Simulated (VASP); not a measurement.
# PbS (Fm-3m) in VASP: a series of runs

The runs below take PbS through single point, relaxation of cell and atoms, with r2SCAN+rVV10, PBE+D3(BJ).

Program: VASP 6.6.1. These are calculated values, not measurements. Logs are shortened: lines on timing, memory, paths and dates and some standing lists are left out, and cuts for length are marked.

**1. The cell of the first run**

The structure is cubic, space group Fm-3m (No. 225). Conventional cell: a = 5.942 Å, b = 5.942 Å, c = 5.942 Å, α = 90.00°, β = 90.00°, γ = 90.00°. Pb (site symmetry m-3m) has 6 S at 2.97 Å within 3.9 Å. Within 3.9 Å of S (site symmetry m-3m) lie 6 Pb at 2.97 Å.

**2. Single point, r2SCAN+rVV10**

POSCAR reads:

```
PbS
1.0
    4.2013808995      0.0000000000      0.0000000000
    2.1006904498      3.6385025900      0.0000000000
    2.1006904498      1.2128341967      3.4304131396
Pb S
1 1
Direct
    0.0000000000      0.0000000000      0.0000000000
    0.5000000000      0.5000000000      0.5000000000
```

INCAR.step1 reads:

```
ALGO = Normal
EDIFF = 1E-5
ENCUT = 550
GGA = PE
GGA_COMPAT = F
ISMEAR = 0
LASPH = T
LCHARG = F
LREAL = F
LWAVE = T
NBANDS = 17
NELM = 120
PREC = Accurate
SIGMA = 0.01
```

INCAR.step2 reads:

```
ALGO = Normal
BPARAM = 11.95
CPARAM = 0.0093
EDIFF = 1E-6
ENCUT = 550
GGA_COMPAT = F
ISIF = 2
ISMEAR = 0
ISTART = 1
IVDW_NL = 2
LASPH = T
LCHARG = F
LMIXTAU = T
LREAL = F
LUSE_VDW = T
LWAVE = F
METAGGA = R2SCAN
NBANDS = 17
NELM = 120
PREC = Accurate
SIGMA = 0.01
```

KPOINTS reads:

```
k-points
0
Gamma
  8 8 8
```

Potentials or basis: VASP PAW PBE potentials, release 64 (Pb_d, S).

Launch:

```sh
> cat potpaw_PBE.64/Pb_d/POTCAR potpaw_PBE.64/S/POTCAR > POTCAR
> cp INCAR.step1 INCAR
> mpirun -np 1 vasp_std > vasp.out
> cp INCAR.step2 INCAR
> mpirun -np 1 vasp_std > vasp.out
```

OUTCAR:

```text
BPARAM = 11.95
   EDIFF = 1E-6
   ENCUT = 550
   ISIF = 2
   ISMEAR = 0
   ISTART = 1
   IVDW_NL = 2
   LASPH = T
   LREAL = F
   METAGGA = R2SCAN
   NELM = 120
   PREC = Accurate

 ion  position               nearest neighbor table
   1  0.000  0.000  0.000-   2 2.97   2 2.97   2 2.97   2 2.97   2 2.97   2 2.97
   2  0.500  0.500  0.500-   1 2.97   1 2.97   1 2.97   1 2.97   1 2.97   1 2.97

  LATTYP: Found a face centered cubic cell.
 ALAT       =     5.9416498489

  Lattice vectors:

 A1 = (   4.2013808995,   0.0000000000,   0.0000000000)
 A2 = (   2.1006904498,   3.6385025900,   0.0000000000)
 A3 = (   2.1006904498,   1.2128341967,   3.4304131396)

Analysis of symmetry for initial positions (statically):
=====================================================================
 Subroutine PRICEL returns:
 Original cell was already a primitive cell.

 Routine SETGRP: Setting up the symmetry group for a
 face centered cubic supercell.

 Subroutine GETGRP returns: Found 48 space group operations
 (whereof 48 operations were pure point group operations)
 out of a pool of 48 trial point group operations.

The static configuration has the point symmetry O_h .

Analysis of symmetry for dynamics (positions and initial velocities):
=====================================================================
 Subroutine PRICEL returns:
 Original cell was already a primitive cell.

 Routine SETGRP: Setting up the symmetry group for a
 face centered cubic supercell.

 Subroutine GETGRP returns: Found 48 space group operations
 (whereof 48 operations were pure point group operations)
 out of a pool of 48 trial point group operations.

The dynamic configuration has the point symmetry O_h .

 Subroutine INISYM returns: Found 48 space group operations
 (whereof 48 operations are pure point group operations),
 and found     1 'primitive' translations

----------------------------------------------------------------------------------------

                                     Primitive cell

  volume of cell :      52.4398

  direct lattice vectors                    reciprocal lattice vectors
     4.201380900  0.000000000  0.000000000     0.238016982 -0.137419168 -0.097170026
     2.100690450  3.638502590  0.000000000     0.000000000  0.274838337 -0.097170026
     2.100690450  1.212834197  3.430413140     0.000000000  0.000000000  0.291510077

  length of vectors
     4.201380900  4.201380900  4.201380900     0.291510077  0.291510077  0.291510077

  position of ions in fractional coordinates (direct lattice)
     0.000000000  0.000000000  0.000000000
     0.500000000  0.500000000  0.500000000

  ion indices of the primitive-cell ions
   primitive index   ion index
                 1           1
                 2           2

----------------------------------------------------------------------------------------

 KPOINTS: k-points

Automatic generation of k-mesh.
 Grid dimensions read from file:
 generate k-points for:    8    8    8

 Generating k-lattice:

  Cartesian coordinates                     Fractional coordinates (reciprocal lattice)
     0.029752123 -0.017177396 -0.012146253     0.125000000  0.000000000  0.000000000
     0.000000000  0.034354792 -0.012146253     0.000000000  0.125000000 -0.000000000
     0.000000000  0.000000000  0.036438760     0.000000000  0.000000000  0.125000000

  Length of vectors
     0.036438760  0.036438760  0.036438760

  Shift w.r.t. Gamma in fractional coordinates (k-lattice)
     0.000000000  0.000000000  0.000000000

 Subroutine IBZKPT returns following result:
 ===========================================

 Found     29 irreducible k-points:

 Following reciprocal coordinates:
            Coordinates               Weight
  0.000000  0.000000  0.000000      1.000000
  0.125000  0.000000  0.000000      8.000000
  0.250000  0.000000  0.000000      8.000000
  0.375000  0.000000  0.000000      8.000000
  0.500000  0.000000  0.000000      4.000000
  0.125000  0.125000  0.000000      6.000000
[... 16 lines left out ...]
  0.500000  0.250000  0.125000     48.000000
 -0.375000  0.250000  0.125000     24.000000
 [... further k-points ...]
   k-points           NKPTS =     29   k-points in BZ     NKDIM =     29   number of bands    NBANDS=     17
   number of dos      NEDOS =    301   number of ions     NIONS =      2
   total plane-waves  NPLWV =  32768
   dimension x,y,z NGX =    32 NGY =   32 NGZ =   32
   dimension x,y,z NGXF=    64 NGYF=   64 NGZF=   64
   ions per type =               1   1
   NGX,Y,Z   is equivalent  to a cutoff of  12.66, 12.66, 12.66 a.u.
   NGXF,Y,Z  is equivalent  to a cutoff of  25.32, 25.32, 25.32 a.u.
 SYSTEM =  unknown system
   PREC   = accura    normal or accurate (medium, high low for compatibility)
   ISTART =      1    job   : 0-new  1-cont  2-samecut
   ICHARG =      0    charge: 1-file 2-atom 10-const
   ISPIN  =      1    spin polarized calculation?
   LNONCOLLINEAR =      F non collinear calculations
   LSORBIT =      F    spin-orbit coupling
   LASPH  =      T    aspherical Exc in radial PAW
   ENCUT  =  550.0 eV  40.42 Ry    6.36 a.u.   8.03  8.03  8.03*2*pi/ulx,y,z
   NELM   =    120;   NELMIN=  2; NELMDL=  0     # of ELM steps
   EDIFF  = 0.1E-05   stopping-criterion for ELM
   LREAL  =      F    real-space projection
   EDIFFG = 0.1E-04   stopping-criterion for IOM
   NSW    =      0    number of steps for IOM
   IBRION =     -1    ionic relax: 0-MD 1-quasi-New 2-CG
   NFREE  =      0    steps in history (QN), initial steepest desc. (CG)
   ISIF   =      2    stress and relaxation
   ISYM   =      2    0-nonsym 1-usesym 2-fastsym
   POTIM  = 0.5000    time-step for ionic-motion
   TEBEG  =    0.0;   TEEND  =   0.0 temperature during run
   PSTRESS=    0.0 pullay stress
   NELECT =      20.0000    total number of electrons
   NUPDOWN=      -1.0000    fix difference up-down
   EMIN   =  10.00;   EMAX   =-10.00  energy-range for DOS
   EFERMI =   0.00;   METHOD = LEGACY
   ISMEAR =     0;   SIGMA  =   0.01  broadening in eV -4-tet -1-fermi 0-gaus
   EFERMI_NEDOS =   21; number of points for ismear=-14 and -15
   IALGO  =     38    algorithm
   IMIX   =      4    mixing-type and parameters
     AMIX     =   0.40;   BMIX     =  1.00
     AMIX_MAG =   1.60;   BMIX_MAG =  1.00
  volume/ion in A,a.u.               =      26.22       176.94
  Fermi-wavevector in a.u.,A,eV,Ry     =   1.187220  2.243520 19.177285  1.409491
  Thomas-Fermi vector in A             =   2.323376
   LORBIT       =      0    0 simple, 1 ext, 2 COOP (PROOUT), +10 PAW based schemes
   METAGGA = R2SCAN    functional components
   LHFCALC =     F    Hartree Fock is set to
   AEXX    =    0.0000 exact exchange contribution
   IVDW_NL    =     2    kernel type
   BPARAM     =11.9500
   IVDW    =     0    specifies the selected vdW correction
   LEPSILON=     F    determine dielectric tensor
   LRPA    =     F    only Hartree local field effects (RPA)
 non-spin polarized calculation
 Gauss-broadening in eV      SIGMA  =   0.01
  energy-cutoff  :      550.00
  volume of cell :       52.44
 maximum number of plane-waves:      1572
   NGX = 17   NGY = 17   NGZ = 17

 number of electron      19.9999999 magnetization

 Free energy of the ion-electron system (eV)
  ---------------------------------------------------
  ext. energy  EPLUGINS =         0.00000000
  ---------------------------------------------------
  free energy    TOTEN  =       -65.10656030 eV

  energy without entropy =      -65.10656030  energy(sigma->0) =      -65.10656030

 E-fermi :   5.7320     XC(G=0): -10.2830

 val. band max:        5.6228137430   @ k =   0.5000   0.0000   0.0000
 cond. band min:       6.2181415017   @ k =   0.5000   0.0000   0.0000
 fundamental gap:      0.5953277587
 Fermi energy:         5.7320366336

 k-point     1 :       0.0000    0.0000    0.0000
  band No.  band energies     occupation
      1     -11.7913      2.00000
      2     -11.7913      2.00000
      3     -11.7913      2.00000
      4     -11.7761      2.00000
      5     -11.7761      2.00000
      6      -8.5557      2.00000
[... 9 lines left out ...]
     16      12.7276      0.00000
     17      14.5892      0.00000

 k-point     2 :       0.1250    0.0000    0.0000
  band No.  band energies     occupation
      1     -11.7907      2.00000
      2     -11.7887      2.00000
      3     -11.7887      2.00000
      4     -11.7770      2.00000
      5     -11.7770      2.00000
      6      -8.4206      2.00000
[... 9 lines left out ...]
     16      13.1104      0.00000
     17      15.8640      0.00000

 k-point     3 :       0.2500    0.0000    0.0000
  band No.  band energies     occupation
      1     -11.7962      2.00000
      2     -11.7962      2.00000
      3     -11.7894      2.00000
      4     -11.7652      2.00000
      5     -11.7652      2.00000
      6      -8.0471      2.00000
[... 9 lines left out ...]
     16      13.9920      0.00000
     17      17.9760      0.00000

 k-point     4 :       0.3750    0.0000    0.0000
  band No.  band energies     occupation
      1     -11.8071      2.00000
      2     -11.8071      2.00000
      3     -11.7886      2.00000
      4     -11.7498      2.00000
      5     -11.7498      2.00000
      6      -7.5675      2.00000
[... 9 lines left out ...]
     16      15.2612      0.00000
     17      17.9143      0.00000

 k-point     5 :       0.5000    0.0000    0.0000
  band No.  band energies     occupation
      1     -11.8117      2.00000
      2     -11.8117      2.00000
      3     -11.7884      2.00000
      4     -11.7433      2.00000
      5     -11.7433      2.00000
      6      -7.3133      2.00000
[... 9 lines left out ...]
     16      16.2288      0.00000
     17      16.6166      0.00000

 k-point     6 :       0.1250    0.1250    0.0000
  band No.  band energies     occupation
      1     -11.7950      2.00000
      2     -11.7897      2.00000
      3     -11.7830      2.00000
      4     -11.7830      2.00000
      5     -11.7724      2.00000
      6      -8.3729      2.00000
[... 9 lines left out ...]
     16      13.9090      0.00000
     17      15.3958      0.00000

 k-point     7 :       0.2500    0.1250    0.0000
  band No.  band energies     occupation
      1     -11.8074      2.00000
      2     -11.7949      2.00000
      3     -11.7829      2.00000
      4     -11.7730      2.00000
      5     -11.7620      2.00000
      6      -8.0719      2.00000
[... 9 lines left out ...]
     16      14.7439      0.00000
     17      16.7646      0.00000

 k-point     8 :       0.3750    0.1250    0.0000
  band No.  band energies     occupation
      1     -11.8229      2.00000
      2     -11.7930      2.00000
      3     -11.7897      2.00000
      4     -11.7623      2.00000
      5     -11.7474      2.00000
      6      -7.6137      2.00000
[... 9 lines left out ...]
     16      15.8431      0.00000
     17      17.8496      0.00000
[... 203 lines left out ...]
      1     -11.9259      2.00000
      2     -11.8095      2.00000
      3     -11.7581      2.00000
      4     -11.7381      2.00000
      5     -11.7347      2.00000
      6      -6.9286      2.00000
[... 9 lines left out ...]
     16      17.7539      0.00000
     17      17.8650      0.00000

 k-point    20 :      -0.3750    0.3750   -0.0000
  band No.  band energies     occupation
      1     -11.9030      2.00000
      2     -11.7946      2.00000
      3     -11.7703      2.00000
      4     -11.7483      2.00000
      5     -11.7393      2.00000
      6      -6.8694      2.00000
[... 9 lines left out ...]
     16      16.9956      0.00000
     17      18.8394      0.00000

 k-point    21 :       0.5000    0.5000    0.0000
  band No.  band energies     occupation
      1     -11.9471      2.00000
      2     -11.8164      2.00000
      3     -11.7507      2.00000
      4     -11.7313      2.00000
      5     -11.7313      2.00000
      6      -6.8516      2.00000
[... 9 lines left out ...]
     16      18.3949      0.00000
     17      18.3949      0.00000

 k-point    22 :       0.3750    0.2500    0.1250
  band No.  band energies     occupation
      1     -11.8295      2.00000
      2     -11.7950      2.00000
      3     -11.7831      2.00000
      4     -11.7628      2.00000
      5     -11.7540      2.00000
      6      -7.7199      2.00000
[... 9 lines left out ...]
     16      15.9870      0.00000
     17      16.2952      0.00000

 k-point    23 :       0.5000    0.2500    0.1250
  band No.  band energies     occupation
      1     -11.8466      2.00000
      2     -11.7913      2.00000
      3     -11.7849      2.00000
      4     -11.7581      2.00000
      5     -11.7469      2.00000
      6      -7.2907      2.00000
[... 9 lines left out ...]
     16      16.3824      0.00000
     17      17.4682      0.00000

 k-point    24 :      -0.3750    0.2500    0.1250
  band No.  band energies     occupation
      1     -11.8529      2.00000
      2     -11.7948      2.00000
      3     -11.7762      2.00000
      4     -11.7630      2.00000
      5     -11.7421      2.00000
      6      -7.0764      2.00000
[... 9 lines left out ...]
     16      17.0300      0.00000
     17      17.3727      0.00000

 [... further k-points ...]

------------------------ aborting loop because EDIFF is reached ----------------------------------------

  FORCE on cell =-STRESS in cart. coord.  units (eV):
  Direction    XX          YY          ZZ          XY          YZ          ZX
  --------------------------------------------------------------------------------------
  -------------------------------------------------------------------------------------
  Total        0.0401059      0.0401059      0.0401059      0.0000000      0.0000000      0.0000000
  in kB        1.2253431      1.2253431      1.2253431      0.0000000      0.0000000      0.0000000
  external PRESSURE =       1.2253431 kB  Pullay stress =       0.0000000 kB

 VOLUME and BASIS-vectors are now :
 -----------------------------------------------------------------------------
  energy-cutoff  :      550.00
  volume of cell :       52.44
      direct lattice vectors                 reciprocal lattice vectors
     4.201380900  0.000000000  0.000000000     0.238016982 -0.137419168 -0.097170026
     2.100690450  3.638502590  0.000000000     0.000000000  0.274838337 -0.097170026
     2.100690450  1.212834197  3.430413140     0.000000000  0.000000000  0.291510077

 POSITION                                       TOTAL-FORCE (eV/Angst)
 -----------------------------------------------------------------------------------
      0.00000      0.00000      0.00000        -0.000000      0.000000      0.000000
      4.20138      2.42567      1.71521         0.000000     -0.000000      0.000000
 -----------------------------------------------------------------------------------
    total drift:                               -0.000000      0.000000      0.000000

  FREE ENERGIE OF THE ION-ELECTRON SYSTEM (eV)
  ---------------------------------------------------
  free  energy   TOTEN  =       -65.1065603018 eV

  energy  without entropy=      -65.1065603018  energy(sigma->0) =      -65.10656030
```

Run time: 4 min. Hardware: 1 thread of Intel Xeon 8481C, shared host; peak memory 0.33 GiB.

What came out:

- Free energy: -65.1066 eV
- Pressure: 0.1 GPa
- Band gap on the k mesh: 0.60 eV

Caveat: the PAW data sets were made with another functional, which shifts forces and pressure a little; spin-orbit coupling is left out, which moves the levels of the heavy elements.

**3. Relaxation of cell and atoms, PBE+D3(BJ)**

This run uses another cell than the first one, of 26.09 Å³/atom.

INCAR reads:

```
PREC = Accurate ; ENCUT = 500
EDIFF = 1E-7 ; ISMEAR = 0
SIGMA = 0.01 ; LREAL = F
LASPH = T ; NELM = 120
ALGO = Normal ; ISIF = 3
LWAVE = F ; LCHARG = F
GGA = PE ; IVDW = 12
IBRION = 2 ; NSW = 80
EDIFFG = -0.1 ; GGA_COMPAT = F
NELMIN = 4
```

KPOINTS reads:

```
regular mesh
0
Gamma
  8 8 8
```

POSCAR reads:

```
PbS
1.0
    4.1942040000      0.0000000000      0.0000000000
    2.0971020000      3.6322872127      0.0000000000
    2.0971020000      1.2107624042      3.4245532257
Pb S
1 1
Direct
    0.0000000000      0.0000000000      0.0000000000
    0.5000000000      0.5000000000      0.5000000000
```

Potentials or basis: VASP PAW PBE potentials, release 64 (Pb_d, S).

Launch:

```sh
> cat potpaw_PBE.64/Pb_d/POTCAR potpaw_PBE.64/S/POTCAR > POTCAR
> mpirun -np 1 vasp_std > vasp.out
```

Wall time 24 s (1 thread of Intel Xeon 8481C, shared host); peak memory 0.19 GiB.

The run converged. Its results:

```yaml
Free_energy: -9.4504 eV
Pressure_after_relaxing: 0.0 GPa
Band_gap_on_the_k_mesh: 0.36 eV
Dispersion_energy_per_atom: -0.347 eV
```

Final structure:
```
Pb S
1.0
     4.19420    0.00000    0.00000
     2.09710    3.63229    0.00000
     2.09710    1.21076    3.42455
Pb S
1 1
Direct
  0.00000 0.00000 0.00000
  0.50000 0.50000 0.50000
```

Levels at points of the mesh, in eV from the valence-band top:
| k point | band 7 | band 8 | band 9 | band 10 | band 11 | band 12 | band 13 | band 14 |
| --- | --- | --- | --- | --- | --- | --- | --- | --- |
| (0.00, 0.00, 0.00) | -6.04 | -2.17 | -2.17 | -2.17 | 5.21 | 5.21 | 5.21 | 6.73 |
| (0.50, 0.00, 0.00) | -8.85 | -1.78 | -1.78 | 0.00 | 0.36 | 1.96 | 1.96 | 8.66 |
| (0.50, 0.50, 0.00) | -7.20 | -5.20 | -3.44 | -3.44 | 3.86 | 5.58 | 5.68 | 5.68 |

Caveat: the relaxation stopped at its first step, so nothing moved; spin-orbit coupling is left out, which moves the levels of the heavy elements.
